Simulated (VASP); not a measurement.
# SnTe3 in VASP: further runs

SnTe3 is run at these levels: PBE; tasks: single point.

Program: VASP 6.6.1. These are calculated values, not measurements. Logs are shortened: lines on timing, memory, paths and dates and some standing lists are left out, and cuts for length are marked.

## (1) The cell of the first run

Symmetry: P31m, No. 157, trigonal system. The conventional cell has a = 6.007 Å, b = 6.007 Å, c = 4.409 Å, α = 90.00°, β = 90.00°, γ = 120.00°. Within 4.5 Å of Sn (site symmetry 3m) lie 12 Te at 3.26 to 4.23 Å and 2 Sn at 4.41 Å. Within 4.5 Å of Te (site symmetry m) lie 8 Te at 3.18 to 4.41 Å and 4 Sn at 3.26 to 4.23 Å.

The cell was generated, and may not be a known phase.

## (2) Single point, PBE

Contents of INCAR:

```
PREC = Accurate
ENCUT = 520
EDIFF = 1E-7
ISMEAR = 0
SIGMA = 0.1
LREAL = False
LASPH = True
NELM = 80
ALGO = Normal
ISIF = 2
LWAVE = False
LCHARG = True
GGA = PE
LELF = True
LVHAR = True
NBANDS = 24
```

Contents of KPOINTS:

```
regular mesh
0
Gamma
  6 6 4
```

Contents of POSCAR:

```
SnTe3
1.0
    6.0066941125      0.0000000000      0.0000000000
   -3.0033470562      5.2019496942      0.0000000000
    0.0000000000      0.0000000000      4.4085094954
Sn Te
1 3
Direct
    0.0000000000      0.0000000000      0.8167077115
    0.6000298148      0.0000000000      0.3181488528
    0.0000000000      0.6000298148      0.3181488528
    0.3999701852      0.3999701852      0.3181488528
```

Potentials or basis: VASP PAW PBE potentials, release 64 (Sn_d, Te).

Started as:

```
> cat potpaw_PBE.64/Sn_d/POTCAR potpaw_PBE.64/Te/POTCAR > POTCAR
> mpirun -np 1 vasp_std > vasp.out
```

OUTCAR:

```text
PREC = Accurate
   ENCUT = 520
   EDIFF = 1E-7
   ISMEAR = 0
   LREAL = False
   LASPH = True
   NELM = 80
   ISIF = 2
   GGA = PE

 ion  position               nearest neighbor table
   1  0.000  0.000  0.817-   3 3.26   2 3.26   4 3.26   3 3.26   2 3.26   4 3.26
   2  0.600  0.000  0.318-   4 3.18   4 3.18   3 3.18   3 3.18   1 3.26   1 3.26
   3  0.000  0.600  0.318-   4 3.18   4 3.18   2 3.18   2 3.18   1 3.26   1 3.26
   4  0.400  0.400  0.318-   2 3.18   3 3.18   2 3.18   3 3.18   1 3.26   1 3.26

  LATTYP: Found a hexagonal cell.
 ALAT       =     6.0066941125
 C/A-ratio  =     0.7339327445

  Lattice vectors:

 A1 = (   6.0066941125,   0.0000000000,   0.0000000000)
 A2 = (  -3.0033470562,   5.2019496942,   0.0000000000)
 A3 = (   0.0000000000,   0.0000000000,   4.4085094954)

Analysis of symmetry for initial positions (statically):
=====================================================================
 Subroutine PRICEL returns:
 Original cell was already a primitive cell.

 Routine SETGRP: Setting up the symmetry group for a
 hexagonal supercell.

 Subroutine GETGRP returns: Found  6 space group operations
 (whereof  6 operations were pure point group operations)
 out of a pool of 24 trial point group operations.

The static configuration has the point symmetry C_3v.

Analysis of symmetry for dynamics (positions and initial velocities):
=====================================================================
 Subroutine PRICEL returns:
 Original cell was already a primitive cell.

 Routine SETGRP: Setting up the symmetry group for a
 hexagonal supercell.

 Subroutine GETGRP returns: Found  6 space group operations
 (whereof  6 operations were pure point group operations)
 out of a pool of 24 trial point group operations.

The dynamic configuration has the point symmetry C_3v.

 Subroutine INISYM returns: Found  6 space group operations
 (whereof  6 operations are pure point group operations),
 and found     1 'primitive' translations

----------------------------------------------------------------------------------------

                                     Primitive cell

  volume of cell :     137.7506

  direct lattice vectors                    reciprocal lattice vectors
     6.006694112  0.000000000  0.000000000     0.166480926  0.096117808  0.000000000
    -3.003347056  5.201949694  0.000000000     0.000000000  0.192235615  0.000000000
     0.000000000  0.000000000  4.408509495     0.000000000  0.000000000  0.226834036

  length of vectors
     6.006694112  6.006694112  4.408509495     0.192235615  0.192235615  0.226834036

  position of ions in fractional coordinates (direct lattice)
     0.000000000  0.000000000  0.816707712
     0.600029815  0.000000000  0.318148853
     0.000000000  0.600029815  0.318148853
     0.399970185  0.399970185  0.318148853

  ion indices of the primitive-cell ions
   primitive index   ion index
                 1           1
                 2           2
                 3           3
                 4           4

----------------------------------------------------------------------------------------

 KPOINTS: regular mesh

Automatic generation of k-mesh.
 Grid dimensions read from file:
 generate k-points for:    6    6    4

 Generating k-lattice:

  Cartesian coordinates                     Fractional coordinates (reciprocal lattice)
     0.027746821  0.016019635  0.000000000     0.166666667  0.000000000  0.000000000
     0.000000000  0.032039269  0.000000000     0.000000000  0.166666667  0.000000000
     0.000000000  0.000000000  0.056708509     0.000000000  0.000000000  0.250000000

  Length of vectors
     0.032039269  0.032039269  0.056708509

  Shift w.r.t. Gamma in fractional coordinates (k-lattice)
     0.000000000  0.000000000  0.000000000

 Subroutine IBZKPT returns following result:
 ===========================================

 Found     24 irreducible k-points:

 Following reciprocal coordinates:
            Coordinates               Weight
  0.000000  0.000000  0.000000      1.000000
  0.166667 -0.000000  0.000000      6.000000
  0.333333  0.000000  0.000000      6.000000
  0.500000 -0.000000  0.000000      3.000000
  0.166667  0.166667  0.000000      6.000000
  0.333333  0.166667  0.000000     12.000000
[... 16 lines left out ...]
  0.333333  0.166667  0.500000     12.000000
  0.333333  0.333333  0.500000      2.000000
   k-points           NKPTS =     24   k-points in BZ     NKDIM =     24   number of bands    NBANDS=     24
   number of dos      NEDOS =    301   number of ions     NIONS =      4
   total plane-waves  NPLWV =  82944
   dimension x,y,z NGX =    48 NGY =   48 NGZ =   36
   dimension x,y,z NGXF=    96 NGYF=   96 NGZF=   72
   ions per type =               1   3
   NGX,Y,Z   is equivalent  to a cutoff of  13.28, 13.28, 13.58 a.u.
   NGXF,Y,Z  is equivalent  to a cutoff of  26.57, 26.57, 27.15 a.u.
 SYSTEM =  unknown system
   PREC   = accura    normal or accurate (medium, high low for compatibility)
   ISTART =      0    job   : 0-new  1-cont  2-samecut
   ICHARG =      2    charge: 1-file 2-atom 10-const
   ISPIN  =      1    spin polarized calculation?
   LNONCOLLINEAR =      F non collinear calculations
   LSORBIT =      F    spin-orbit coupling
   LASPH  =      T    aspherical Exc in radial PAW
   ENCUT  =  520.0 eV  38.22 Ry    6.18 a.u.  11.17 11.17  8.20*2*pi/ulx,y,z
   NELM   =     80;   NELMIN=  2; NELMDL= -5     # of ELM steps
   EDIFF  = 0.1E-06   stopping-criterion for ELM
   LREAL  =      F    real-space projection
   EDIFFG = 0.1E-05   stopping-criterion for IOM
   NSW    =      0    number of steps for IOM
   IBRION =     -1    ionic relax: 0-MD 1-quasi-New 2-CG
   NFREE  =      0    steps in history (QN), initial steepest desc. (CG)
   ISIF   =      2    stress and relaxation
   ISYM   =      2    0-nonsym 1-usesym 2-fastsym
   POTIM  = 0.5000    time-step for ionic-motion
   TEBEG  =    0.0;   TEEND  =   0.0 temperature during run
   PSTRESS=    0.0 pullay stress
   NELECT =      32.0000    total number of electrons
   NUPDOWN=      -1.0000    fix difference up-down
   EMIN   =  10.00;   EMAX   =-10.00  energy-range for DOS
   EFERMI =   0.00;   METHOD = LEGACY
   ISMEAR =     0;   SIGMA  =   0.10  broadening in eV -4-tet -1-fermi 0-gaus
   EFERMI_NEDOS =   21; number of points for ismear=-14 and -15
   IALGO  =     38    algorithm
   IMIX   =      4    mixing-type and parameters
     AMIX     =   0.40;   BMIX     =  1.00
     AMIX_MAG =   1.60;   BMIX_MAG =  1.00
  volume/ion in A,a.u.               =      34.44       232.40
  Fermi-wavevector in a.u.,A,eV,Ry     =   1.006376  1.901775 13.779885  1.012793
  Thomas-Fermi vector in A             =   2.139115
   LORBIT       =      0    0 simple, 1 ext, 2 COOP (PROOUT), +10 PAW based schemes
   GGA     = PE    functional components
   LHFCALC =     F    Hartree Fock is set to
   AEXX    =    0.0000 exact exchange contribution
   IVDW    =     0    specifies the selected vdW correction
   LEPSILON=     F    determine dielectric tensor
   LRPA    =     F    only Hartree local field effects (RPA)
 non-spin polarized calculation
 Gauss-broadening in eV      SIGMA  =   0.10
  energy-cutoff  :      520.00
  volume of cell :      137.75
 maximum number of plane-waves:      3738
 NGX is ok and might be reduce to    48
   NGX = 23   NGY = 23   NGZ = 17

 number of electron      32.0000002 magnetization

 Free energy of the ion-electron system (eV)
  ---------------------------------------------------
  ext. energy  EPLUGINS =         0.00000000
  ---------------------------------------------------
  free energy    TOTEN  =       -13.07003373 eV

  energy without entropy =      -13.05891907  energy(sigma->0) =      -13.06447640

 E-fermi :   5.5381     XC(G=0):  -8.9959

 val. band max:        5.5102863651   @ k =   0.5000  -0.0000   0.0000
 cond. band min:       5.5416373342   @ k =   0.5000  -0.0000   0.2500
 fundamental gap:      0.0313509691
 Fermi energy:         5.5380777465

 k-point     1 :       0.0000    0.0000    0.0000
  band No.  band energies     occupation
      1     -16.1340      2.00000
      2     -16.1340      2.00000
      3     -16.0977      2.00000
      4     -16.0977      2.00000
      5     -16.0897      2.00000
      6      -7.3199      2.00000
[... 16 lines left out ...]
     23      12.1879      0.00000
     24      12.1881      0.00000

 k-point     2 :       0.1667   -0.0000    0.0000
  band No.  band energies     occupation
      1     -16.1340      2.00000
      2     -16.1339      2.00000
      3     -16.0977      2.00000
      4     -16.0977      2.00000
      5     -16.0897      2.00000
      6      -7.1882      2.00000
[... 16 lines left out ...]
     23      11.8660      0.00000
     24      11.9391      0.00000

 k-point     3 :       0.3333    0.0000    0.0000
  band No.  band energies     occupation
      1     -16.1340      2.00000
      2     -16.1338      2.00000
      3     -16.0978      2.00000
      4     -16.0977      2.00000
      5     -16.0897      2.00000
      6      -6.8080      2.00000
[... 16 lines left out ...]
     23      11.2994      0.00000
     24      12.2533      0.00000

 k-point     4 :       0.5000   -0.0000    0.0000
  band No.  band energies     occupation
      1     -16.1340      2.00000
      2     -16.1337      2.00000
      3     -16.0978      2.00000
      4     -16.0977      2.00000
      5     -16.0897      2.00000
      6      -6.3803      2.00000
[... 16 lines left out ...]
     23      11.1028      0.00000
     24      11.5830      0.00000

 k-point     5 :       0.1667    0.1667    0.0000
  band No.  band energies     occupation
      1     -16.1340      2.00000
      2     -16.1338      2.00000
      3     -16.0978      2.00000
      4     -16.0977      2.00000
      5     -16.0897      2.00000
      6      -6.9309      2.00000
[... 16 lines left out ...]
     23      11.6974      0.00000
     24      12.0091      0.00000

 k-point     6 :       0.3333    0.1667    0.0000
  band No.  band energies     occupation
      1     -16.1339      2.00000
      2     -16.1338      2.00000
      3     -16.0978      2.00000
      4     -16.0977      2.00000
      5     -16.0897      2.00000
      6      -6.4609      2.00000
[... 16 lines left out ...]
     23      11.2611      0.00000
     24      11.5977      0.00000
[... 379 lines left out ...]
 k-point    21 :       0.5000   -0.0000    0.5000
  band No.  band energies     occupation
      1     -16.1333      2.00000
      2     -16.1331      2.00000
      3     -16.1029      2.00000
      4     -16.1025      2.00000
      5     -16.0796      2.00000
      6      -6.1483      2.00000
[... 16 lines left out ...]
     23      11.2260      0.00000
     24      12.4667      0.00000

 k-point    22 :       0.1667    0.1667    0.5000
  band No.  band energies     occupation
      1     -16.1332      2.00000
      2     -16.1332      2.00000
      3     -16.1027      2.00000
      4     -16.1025      2.00000
      5     -16.0796      2.00000
      6      -6.6251      2.00000
[... 16 lines left out ...]
     23      12.1163      0.00000
     24      12.3203      0.00000

 k-point    23 :       0.3333    0.1667    0.5000
  band No.  band energies     occupation
      1     -16.1332      2.00000
      2     -16.1331      2.00000
      3     -16.1028      2.00000
      4     -16.1026      2.00000
      5     -16.0796      2.00000
      6      -6.1961      2.00000
[... 16 lines left out ...]
     23      11.5970      0.00000
     24      11.7390      0.00000

 k-point    24 :       0.3333    0.3333    0.5000
  band No.  band energies     occupation
      1     -16.1332      2.00000
      2     -16.1332      2.00000
      3     -16.1028      2.00000
      4     -16.1028      2.00000
      5     -16.0796      2.00000
      6      -5.7735      2.00000
[... 16 lines left out ...]
     23      11.4868      0.00000
     24      11.7183      0.00000

------------------------ aborting loop because EDIFF is reached ----------------------------------------

  FORCE on cell =-STRESS in cart. coord.  units (eV):
  Direction    XX          YY          ZZ          XY          YZ          ZX
  --------------------------------------------------------------------------------------
  -------------------------------------------------------------------------------------
  Total       -0.0433959     -0.0433959     -0.0103406     -0.0000000      0.0000000      0.0000000
  in kB       -0.5047373     -0.5047373     -0.1202717     -0.0000000      0.0000000      0.0000000
  external PRESSURE =      -0.3765821 kB  Pullay stress =       0.0000000 kB

 VOLUME and BASIS-vectors are now :
 -----------------------------------------------------------------------------
  energy-cutoff  :      520.00
  volume of cell :      137.75
      direct lattice vectors                 reciprocal lattice vectors
     6.006694112  0.000000000  0.000000000     0.166480926  0.096117808  0.000000000
    -3.003347056  5.201949694  0.000000000     0.000000000  0.192235615  0.000000000
     0.000000000  0.000000000  4.408509495     0.000000000  0.000000000  0.226834036

 POSITION                                       TOTAL-FORCE (eV/Angst)
 -----------------------------------------------------------------------------------
      0.00000      0.00000      3.60046         0.000000     -0.000000      0.005001
      3.60420      0.00000      1.40256         0.001082     -0.000000     -0.001667
     -1.80210      3.12132      1.40256        -0.000541      0.000937     -0.001667
      1.20125      2.08062      1.40256        -0.000541     -0.000937     -0.001667
 -----------------------------------------------------------------------------------
    total drift:                               -0.000000     -0.000000     -0.000797

  FREE ENERGIE OF THE ION-ELECTRON SYSTEM (eV)
  ---------------------------------------------------
  free  energy   TOTEN  =       -13.0700337320 eV

  energy  without entropy=      -13.0589190681  energy(sigma->0) =      -13.06447640
```

Run time: 85 s. Hardware: 1 thread of Intel Xeon 8259CL, shared host; peak memory 0.31 GiB.

What came out:

```
Free energy            : -13.0700 eV
Pressure               : 0.0 GPa
Largest force          : 0.005 eV/Å
Band gap on the k mesh : zero (bands 16 and 17 overlap by 0.95 eV)
```

Forces in eV/Å, atoms in the order of the input:
```
Sn   0.000  0.000  0.005
Te   0.001  0.000 -0.002
Te  -0.001  0.001 -0.002
Te  -0.001 -0.001 -0.002
```

Caveat: spin-orbit coupling is left out, which moves the levels of the heavy elements.

## (3) Single point, PBE

This run uses another cell than the first one, of 33.99 Å³/atom.

Contents of INCAR:

```
PREC     = Accurate       # precision mode
ENCUT    = 520            # plane-wave cutoff, eV
EDIFF    = 1E-6           # SCF threshold, eV
ISMEAR   = 0              # smearing method
SIGMA    = 0.1            # smearing width, eV
LREAL    = F              # projectors in reciprocal space
LASPH    = T              # aspherical terms in the spheres
NELM     = 80             # most SCF steps
ALGO     = Normal         # electronic algorithm
ISIF     = 2              # what is computed and relaxed
LWAVE    = F              # write WAVECAR
LCHARG   = F              # write CHGCAR
GGA      = PE             # functional
NBANDS   = 24             # bands
```

Contents of KPOINTS:

```
Automatic mesh
0
Gamma
  12 12 10
```

Contents of POSCAR:

```
SnTe3
1.0
    6.0410829792      0.0000000000      0.0000000000
   -3.0205414896      5.2317313264      0.0000000000
    0.0000000000      0.0000000000      4.3021773323
Sn Te
1 3
Direct
    0.0000000000      0.0000000000      0.5000000000
    0.5976468049      0.0000000000      0.0000000000
    0.0000000000      0.5976468049      0.0000000000
    0.4023531951      0.4023531951      0.0000000000
```

Potentials or basis: VASP PAW PBE potentials, release 64 (Sn_d, Te).

Started as:

```
> cat potpaw_PBE.64/Sn_d/POTCAR potpaw_PBE.64/Te/POTCAR > POTCAR
> mpirun -np 1 vasp_std > vasp.out
```

Run time: 7.1 min. Hardware: 1 thread of Intel Xeon 8259CL, shared host; peak memory 0.5 GiB.

Results (log left out):

- Free energy: -13.0825 eV
- Pressure: 0.0 GPa
- Largest force: 0.005 eV/Å
- Band gap on the k mesh: zero (bands 16 and 17 overlap by 0.95 eV)

Forces in eV/Å, atoms in the order of the input:
```
Sn   0.000  0.000  0.000
Te  -0.005  0.000  0.000
Te   0.002 -0.004  0.000
Te   0.002  0.004  0.000
```

Levels at points of the mesh, in eV from the Fermi level:
| k point | band 14 | band 15 | band 16 | band 17 | band 18 | band 19 |
| --- | --- | --- | --- | --- | --- | --- |
| (0.00, 0.00, 0.00) | 0.06 | 0.06 | 0.24 | 2.18 | 2.18 | 2.75 |
| (0.50, 0.00, 0.00) | -1.54 | -0.41 | -0.34 | -0.14 | -0.12 | 2.47 |
| (0.00, 0.00, 0.50) | -2.25 | -2.25 | -2.19 | 0.95 | 0.95 | 2.88 |
| (0.50, 0.00, 0.50) | -2.21 | -1.15 | -1.05 | -0.17 | 1.77 | 1.98 |

Caveat: spin-orbit coupling is left out, which moves the levels of the heavy elements.

The gap in the log of VASP goes by the Fermi energy; the results here count the filled bands.